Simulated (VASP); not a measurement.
# Ti4O in VASP: notebook, part 2 of 2

VASP 6.6.1.

### Step 3. Relaxation of the atoms, PBE

Input file INCAR:

```
SYSTEM = Ti4O
  PREC = Accurate
  ENCUT = 520
  EDIFF = 1E-6
  ISMEAR = 0
  SIGMA = 0.1
  LREAL = .FALSE.
  LASPH = .TRUE.
  NELM = 60
  ALGO = Normal
  ISIF = 2
  LWAVE = .FALSE.
  LCHARG = .FALSE.
  LDIPOL = .TRUE.
  IDIPOL = 3
  DIPOL = 0.5 0.5 0.342
  GGA = PE
  IBRION = 2
  NSW = 36
  EDIFFG = -0.025
```

Input file KPOINTS:

```
regular mesh
0
G
  9 7 1
  0 0 0
```

Input file POSCAR:

```
Ti4O
1.0
    2.9075446938      0.0000000000      0.0000000000
    0.0000000000      4.1118891392      0.0000000000
    0.0000000000      0.0000000000     19.6535692687
Ti O
4 1
Selective dynamics
Direct
    0.5000000000      0.5000000000      0.2035253722  F F F
    0.0000000000      0.0000000000      0.2774952616  F F F
    0.5000000000      0.5000000000      0.3439484703  F F F
    0.0000000000      0.0000000000      0.4148645550  F F F
    0.0000000000      0.4000000000      0.4687987786  F F T
```

Potentials or basis: VASP PAW PBE potentials, release 64 (Ti_sv, O).

On the command line:

```bash
cat potpaw_PBE.64/Ti_sv/POTCAR potpaw_PBE.64/O/POTCAR > POTCAR
mpirun -np 1 vasp_std > vasp.out
```

OUTCAR:

```text
SYSTEM = Ti4O
   PREC = Accurate
   ENCUT = 520
   EDIFF = 1E-6
   ISMEAR = 0
   LREAL = .FALSE.
   LASPH = .TRUE.
   NELM = 60
   ISIF = 2
   GGA = PE
   IBRION = 2
   NSW = 36
   EDIFFG = -0.025

 ion  position               nearest neighbor table
   1  0.500  0.500  0.204-   3 2.76   2 2.91   2 2.91   2 2.91   2 2.91
   2  0.000  0.000  0.277-   4 2.70   3 2.84   3 2.84   3 2.84   3 2.84   1 2.91   1 2.91   1 2.91
                             1 2.91
   3  0.500  0.500  0.344-   1 2.76   2 2.84   2 2.84   2 2.84   2 2.84   4 2.88   4 2.88   4 2.88
                             4 2.88
   4  0.000  0.000  0.415-   5 1.96   2 2.70   3 2.88   3 2.88   3 2.88   3 2.88
   5  0.000  0.400  0.469-   4 1.96

  LATTYP: Found a simple orthorhombic cell.
 ALAT       =     2.9075446938
 B/A-ratio  =     1.4142135624
 C/A-ratio  =     6.7595071920

  Lattice vectors:

 A1 = (   2.9075446938,   0.0000000000,   0.0000000000)
 A2 = (   0.0000000000,   4.1118891392,   0.0000000000)
 A3 = (   0.0000000000,   0.0000000000,  19.6535692687)

Analysis of symmetry for initial positions (statically):
=====================================================================
[... 1014 lines left out ...]

--------------------------------------- Ionic step        4  -------------------------------------------

 number of electron      54.0000009 magnetization

------------------------ aborting loop because EDIFF is reached ----------------------------------------
[... 34 lines left out ...]
--------------------------------------- Ionic step        5  -------------------------------------------

 number of electron      54.0000009 magnetization

 dipolmoment           0.000000      0.000000     -0.004354 electrons x Angstroem

 Free energy of the ion-electron system (eV)
  ---------------------------------------------------
  ext. energy  EPLUGINS =         0.00000000
  ---------------------------------------------------
  free energy    TOTEN  =       -37.88684296 eV

  energy without entropy =      -37.85235981  energy(sigma->0) =      -37.86960138

 E-fermi :   0.4744     XC(G=0):  -4.6046

 val. band max:        0.4596188168   @ k =   0.3333   0.2857   0.0000
 cond. band min:       0.4855588328   @ k =   0.2222   0.4286   0.0000
 fundamental gap:      0.0259400160
 Fermi energy:         0.4744390543

 k-point     1 :       0.0000    0.0000    0.0000
  band No.  band energies     occupation
      1     -56.5624      2.00000
      2     -56.5083      2.00000
      3     -56.3234      2.00000
      4     -56.0292      2.00000
      5     -33.2856      2.00000
      6     -32.9810      2.00000
[... 689 lines left out ...]
     31       1.5118      0.00000
     32       1.6640      0.00000

------------------------ aborting loop because EDIFF is reached ----------------------------------------

 vacuum level on the upper side and lower side of the slab       (xc-potential included)        -0.043         0.021

  FORCE on cell =-STRESS in cart. coord.  units (eV):
  Direction    XX          YY          ZZ          XY          YZ          ZX
  --------------------------------------------------------------------------------------
  -------------------------------------------------------------------------------------
  Total        0.6144139      2.8024404     -0.2253418      0.0000000      2.4587228      0.0000000
  in kB        4.1895020     19.1089904     -1.5365372      0.0000000     16.7652844      0.0000000
  external PRESSURE =       7.2539851 kB  Pullay stress =       0.0000000 kB
[... 20 lines left out ...]
  FREE ENERGIE OF THE ION-ELECTRON SYSTEM (eV)
  ---------------------------------------------------
  free  energy   TOTEN  =       -37.8868429606 eV

  energy  without entropy=      -37.8523598091  energy(sigma->0) =      -37.86960138

 reached required accuracy - stopping structural energy minimisation

 vacuum level on the upper side and lower side of the slab         3.736         3.801
```

OSZICAR:

```text
N       E                     dE             d eps       ncg     rms          rms(c)
DAV:   1     0.653272141309E+03    0.65327E+03   -0.29280E+04  1488   0.165E+03
[... 103 lines left out ...]
DAV:   4    -0.378885033561E+02   -0.14600E-02   -0.15589E-02  1800   0.773E-01    0.347E-01
DAV:   5    -0.378873692520E+02    0.11341E-02   -0.19855E-02  1856   0.879E-01    0.192E-01
DAV:   6    -0.378868554964E+02    0.51376E-03   -0.50095E-03  1904   0.589E-01    0.358E-02
DAV:   7    -0.378868525614E+02    0.29349E-05   -0.32602E-04  1856   0.138E-01    0.251E-02
DAV:   8    -0.378868457259E+02    0.68355E-05   -0.10736E-04  1760   0.762E-02    0.167E-02
DAV:   9    -0.378868413822E+02    0.43437E-05   -0.39074E-05  1560   0.495E-02    0.488E-03
DAV:  10    -0.378868425130E+02   -0.11308E-05   -0.41072E-06  1240   0.161E-02    0.164E-03
DAV:  11    -0.378868429606E+02   -0.44763E-06   -0.50152E-07   952   0.618E-03
   5 F= -.37886843E+02 E0= -.37869601E+02  d E =-.148223E+01
```

Run time: 26 min. Hardware: 1 thread of AMD EPYC (Zen 3), shared host; peak memory 0.38 GiB.

Results:

- Free energy: -37.8868 eV
- Energy gained by relaxing: 296.4 meV/atom
- Ionic steps: 5
- Band gap on the k mesh: zero (bands 27 and 28 overlap by 0.52 eV)

The path:
```tsv
step	energy change (eV)	largest force on free atoms (eV/Å)	pressure (GPa)
1	0.0000	4.0019	-2.72
2	-0.6853	3.0481	-2.07
3	-1.4398	0.6420	-0.03
4	-1.4808	0.1133	0.59
5	-1.4822	0.0034	0.73
```

Final structure:
```yaml
crystal:
  lattice:
    - [2.90754, 0.00000, 0.00000]
    - [0.00000, 4.11189, 0.00000]
    - [0.00000, 0.00000, 19.65357]
  atoms:
    - { symbol: Ti, position: [0.50000, 0.50000, 0.20353] }
    - { symbol: Ti, position: [0.00000, 0.00000, 0.27750] }
    - { symbol: Ti, position: [0.50000, 0.50000, 0.34395] }
    - { symbol: Ti, position: [0.00000, 0.00000, 0.41486] }
    - { symbol: O, position: [0.00000, 0.40000, 0.43106] }
```

Levels at points of the mesh, in eV from the Fermi level:
```csv
k point,band 25,band 26,band 27,band 28,band 29,band 30
"(0.00, 0.00, 0.00)",-1.27,-0.34,0.05,0.19,0.37,0.61
```

### Step 4. Relaxation of the atoms, PBE

Input file INCAR:

```
PREC = Accurate ; ENCUT = 520
EDIFF = 1E-6 ; ISMEAR = 0
SIGMA = 0.1 ; LREAL = False
LASPH = True ; NELM = 80
ALGO = Fast ; ISIF = 2
LWAVE = False ; LCHARG = False
LDIPOL = True ; IDIPOL = 3
DIPOL = 0.5 0.5 0.342 ; GGA = PE
IBRION = 2 ; NSW = 36
EDIFFG = -0.025
```

Input file KPOINTS:

```
regular mesh
0
Gamma
  9 7 1
```

POSCAR: that of step 3 with these lines changed.

```diff
@@ -13,2 +13,2 @@
     0.0000000000      0.0000000000      0.4148645550  F F F
-    0.0000000000      0.4000000000      0.4687987786  F F T
+    0.5000000000      0.2000000000      0.4677811518  F F T
```

Potentials or basis: VASP PAW PBE potentials, release 64 (Ti_sv, O).

On the command line:

```bash
cat potpaw_PBE.64/Ti_sv/POTCAR potpaw_PBE.64/O/POTCAR > POTCAR
mpirun -np 1 vasp_std > vasp.out
```

OUTCAR:

```text
PREC = Accurate
   ENCUT = 520
   EDIFF = 1E-6
   ISMEAR = 0
   LREAL = False
   LASPH = True
   NELM = 80
   ISIF = 2
   GGA = PE
   IBRION = 2
   NSW = 36
   EDIFFG = -0.025

 ion  position               nearest neighbor table
   1  0.500  0.500  0.204-   3 2.76   2 2.91   2 2.91   2 2.91   2 2.91
   2  0.000  0.000  0.277-   4 2.70   3 2.84   3 2.84   3 2.84   3 2.84   1 2.91   1 2.91   1 2.91
                             1 2.91
   3  0.500  0.500  0.344-   1 2.76   2 2.84   2 2.84   2 2.84   2 2.84   4 2.88   4 2.88   4 2.88
                             4 2.88
   4  0.000  0.000  0.415-   5 1.97   5 1.97   2 2.70   3 2.88   3 2.88   3 2.88   3 2.88
   5  0.500  0.200  0.468-   4 1.97   4 1.97

  LATTYP: Found a simple orthorhombic cell.
 ALAT       =     2.9075446938
 B/A-ratio  =     1.4142135624
 C/A-ratio  =     6.7595071920

  Lattice vectors:

 A1 = (   2.9075446938,   0.0000000000,   0.0000000000)
 A2 = (   0.0000000000,   4.1118891392,   0.0000000000)
 A3 = (   0.0000000000,   0.0000000000,  19.6535692687)

Analysis of symmetry for initial positions (statically):
=====================================================================
 Subroutine PRICEL returns:
 Original cell was already a primitive cell.

 Routine SETGRP: Setting up the symmetry group for a
 simple orthorhombic supercell.

 Subroutine GETGRP returns: Found  2 space group operations
 (whereof  2 operations were pure point group operations)
 out of a pool of  8 trial point group operations.

The static configuration has the point symmetry C_1h.

Analysis of symmetry for dynamics (positions and initial velocities):
=====================================================================
 Subroutine PRICEL returns:
 Original cell was already a primitive cell.

 Routine SETGRP: Setting up the symmetry group for a
 simple orthorhombic supercell.

 Subroutine GETGRP returns: Found  2 space group operations
 (whereof  2 operations were pure point group operations)
 out of a pool of  8 trial point group operations.

The dynamic configuration has the point symmetry C_1h.

Analysis of constrained symmetry for selective dynamics:
=====================================================================
 Subroutine PRICEL returns:
 Original cell was already a primitive cell.

 Routine SETGRP: Setting up the symmetry group for a
 simple orthorhombic supercell.

 Subroutine GETGRP returns: Found  2 space group operations
 (whereof  2 operations were pure point group operations)
 out of a pool of  8 trial point group operations.

The constrained configuration has the point symmetry C_1h.

 Subroutine INISYM returns: Found  2 space group operations
 (whereof  2 operations are pure point group operations),
 and found     1 'primitive' translations

----------------------------------------------------------------------------------------

                                     Primitive cell

  volume of cell :     234.9683

  direct lattice vectors                    reciprocal lattice vectors
     2.907544694  0.000000000  0.000000000     0.343932804  0.000000000  0.000000000
     0.000000000  4.111889139  0.000000000     0.000000000  0.243197218  0.000000000
[... 89 lines left out ...]
   NSW    =     36    number of steps for IOM
   IBRION =      2    ionic relax: 0-MD 1-quasi-New 2-CG
   NFREE  =      1    steps in history (QN), initial steepest desc. (CG)
   ISIF   =      2    stress and relaxation
   ISYM   =      2    0-nonsym 1-usesym 2-fastsym
   POTIM  = 0.5000    time-step for ionic-motion
   TEBEG  =    0.0;   TEEND  =   0.0 temperature during run
   PSTRESS=    0.0 pullay stress
   NELECT =      54.0000    total number of electrons
   NUPDOWN=      -1.0000    fix difference up-down
   EMIN   =  10.00;   EMAX   =-10.00  energy-range for DOS
   EFERMI =   0.00;   METHOD = LEGACY
   ISMEAR =     0;   SIGMA  =   0.10  broadening in eV -4-tet -1-fermi 0-gaus
   EFERMI_NEDOS =   21; number of points for ismear=-14 and -15
   IALGO  =     68    algorithm
   IMIX   =      4    mixing-type and parameters
     AMIX     =   0.40;   BMIX     =  1.00
     AMIX_MAG =   1.60;   BMIX_MAG =  1.00
  volume/ion in A,a.u.               =      46.99       317.13
  Fermi-wavevector in a.u.,A,eV,Ry     =   1.002774  1.894968 13.681412  1.005555
  Thomas-Fermi vector in A             =   2.135283
   LORBIT       =      0    0 simple, 1 ext, 2 COOP (PROOUT), +10 PAW based schemes
   GGA     = PE    functional components
   LHFCALC =     F    Hartree Fock is set to
   AEXX    =    0.0000 exact exchange contribution
   IVDW    =     0    specifies the selected vdW correction
   LEPSILON=     F    determine dielectric tensor
   LRPA    =     F    only Hartree local field effects (RPA)
 conjugate gradient relaxation of ions
 non-spin polarized calculation
 RMM-DIIS sequential band-by-band and
 Gauss-broadening in eV      SIGMA  =   0.10
  energy-cutoff  :      520.00
  volume of cell :      234.97
 maximum number of plane-waves:      6369
 NGX is ok and might be reduce to    24

 dipolmoment           0.000000      0.000000     -0.105549 electrons x Angstroem

--------------------------------------- Ionic step        1  -------------------------------------------

 number of electron      54.0000013 magnetization

 Free energy of the ion-electron system (eV)
  ---------------------------------------------------
  ext. energy  EPLUGINS =         0.00000000
  ---------------------------------------------------
  free energy    TOTEN  =       -37.73663244 eV

  energy without entropy =      -37.70877286  energy(sigma->0) =      -37.72270265

------------------------ aborting loop EDIFF was not reached (unconverged)  ----------------------------

  FORCE on cell =-STRESS in cart. coord.  units (eV):
  Direction    XX          YY          ZZ          XY          YZ          ZX
  --------------------------------------------------------------------------------------
  -------------------------------------------------------------------------------------
  Total        0.4588504     -3.3580269     -3.5138703      0.0000000     -1.1410992      0.0000000
  in kB        3.1287617    -22.8973660    -23.9600149      0.0000000     -7.7808088      0.0000000
  external PRESSURE =     -14.5762064 kB  Pullay stress =       0.0000000 kB
[... 26 lines left out ...]
--------------------------------------- Ionic step        2  -------------------------------------------

 number of electron      54.0000014 magnetization

 E-fermi :  -0.2401     XC(G=0):  -4.6401

 val. band max:       -0.2416685518   @ k =   0.1111   0.2857   0.0000
 cond. band min:      -0.2374051297   @ k =   0.4444   0.1429   0.0000
 fundamental gap:      0.0042634222
 Fermi energy:        -0.2401093168

 k-point     1 :       0.0000    0.0000    0.0000
  band No.  band energies     occupation
      1     -57.4522      2.00000
      2     -57.2552      2.00000
      3     -56.8910      2.00000
      4     -56.7917      2.00000
      5     -33.7868      2.00000
      6     -33.7407      2.00000
[... 766 lines left out ...]
--------------------------------------- Ionic step        4  -------------------------------------------

 number of electron      54.0000012 magnetization

 dipolmoment           0.000000      0.000000      0.066699 electrons x Angstroem

 Free energy of the ion-electron system (eV)
  ---------------------------------------------------
  ext. energy  EPLUGINS =         0.00000000
  ---------------------------------------------------
  free energy    TOTEN  =       -38.25531022 eV

  energy without entropy =      -38.23005245  energy(sigma->0) =      -38.24268133

 E-fermi :   0.0655     XC(G=0):  -4.6194

 val. band max:        0.0409767328   @ k =   0.3333   0.1429   0.0000
 cond. band min:       0.0681955301   @ k =   0.2222   0.0000   0.0000
 fundamental gap:      0.0272187973
 Fermi energy:         0.0654519941

 k-point     1 :       0.0000    0.0000    0.0000
  band No.  band energies     occupation
      1     -57.1240      2.00000
      2     -56.9471      2.00000
      3     -56.5903      2.00000
      4     -56.4911      2.00000
      5     -33.5057      2.00000
      6     -33.4162      2.00000
[... 689 lines left out ...]
     31       0.8997      0.00000
     32       1.3624      0.00000

------------------------ aborting loop because EDIFF is reached ----------------------------------------

 vacuum level on the upper side and lower side of the slab       (xc-potential included)         0.481        -0.501

  FORCE on cell =-STRESS in cart. coord.  units (eV):
  Direction    XX          YY          ZZ          XY          YZ          ZX
  --------------------------------------------------------------------------------------
  -------------------------------------------------------------------------------------
  Total        5.4654524     -1.1972106      0.1570093      0.0000000      1.1990615      0.0000000
  in kB       37.2672604     -8.1634156      1.0705989      0.0000000      8.1760365      0.0000000
  external PRESSURE =      10.0581479 kB  Pullay stress =       0.0000000 kB
[... 20 lines left out ...]
  FREE ENERGIE OF THE ION-ELECTRON SYSTEM (eV)
  ---------------------------------------------------
  free  energy   TOTEN  =       -38.2553102194 eV

  energy  without entropy=      -38.2300524468  energy(sigma->0) =      -38.24268133

 reached required accuracy - stopping structural energy minimisation

 vacuum level on the upper side and lower side of the slab         4.338         3.338
```

Wall time 29 min (1 thread of Oxide Virtual Turin-like, shared host); peak memory 0.39 GiB.

What came out:

```yaml
Free_energy: -38.2553 eV
Energy_gained_by_relaxing: 103.7 meV/atom
Ionic_steps: 4
Band_gap_on_the_k_mesh: zero (bands 27 and 28 overlap by 0.66 eV)
```

The path:
```
step  energy change (eV)  largest force on free atoms (eV/Å)  pressure (GPa)
   1              0.0000                              3.1601           -1.46
   2             -0.3753                              1.7206           -0.35
   3             -0.5180                              0.1165            0.91
   4             -0.5187                              0.0005            1.01
```

Final structure:
```yaml
crystal:
  lattice:
    - [2.90754, 0.00000, 0.00000]
    - [0.00000, 4.11189, 0.00000]
    - [0.00000, 0.00000, 19.65357]
  atoms:
    - { symbol: Ti, position: [0.50000, 0.50000, 0.20353] }
    - { symbol: Ti, position: [0.00000, 0.00000, 0.27750] }
    - { symbol: Ti, position: [0.50000, 0.50000, 0.34395] }
    - { symbol: Ti, position: [0.00000, 0.00000, 0.41486] }
    - { symbol: O, position: [0.50000, 0.20000, 0.45158] }
```

Levels at points of the mesh, in eV from the Fermi level:
```
           k point  band 25  band 26  band 27  band 28  band 29  band 30
(0.00, 0.00, 0.00)    -0.45    -0.26    -0.13     0.27     0.41     0.77
```

### Step 5. Summary

```csv
task,potentials or basis,cell,cutoff (eV),atoms held fixed (from 0),atoms held along some axes (from 0),gap on the mesh (eV)
single point,"VASP PAW PBE potentials, release 64 (Ti_sv, O_h)","as given, atomic positions A",1000,-,-,none
relaxation of the atoms,"VASP PAW PBE potentials, release 64 (Ti_sv, O)","atoms relaxed, atomic positions B",520,"[0, 1, 2, 3]",atom 4 along a and b,none
relaxation of the atoms,"VASP PAW PBE potentials, release 64 (Ti_sv, O)","atoms relaxed, atomic positions C",520,"[0, 1, 2, 3]",atom 4 along a and b,none
```

Alike in all rows: level PBE; no spin polarisation; k mesh 9 × 7 × 1; smearing gaussian 0.1 eV.

Absolute energies hang on the potentials; compare differences alone.

The gap in the log of VASP goes by the Fermi energy; the results here count the filled bands.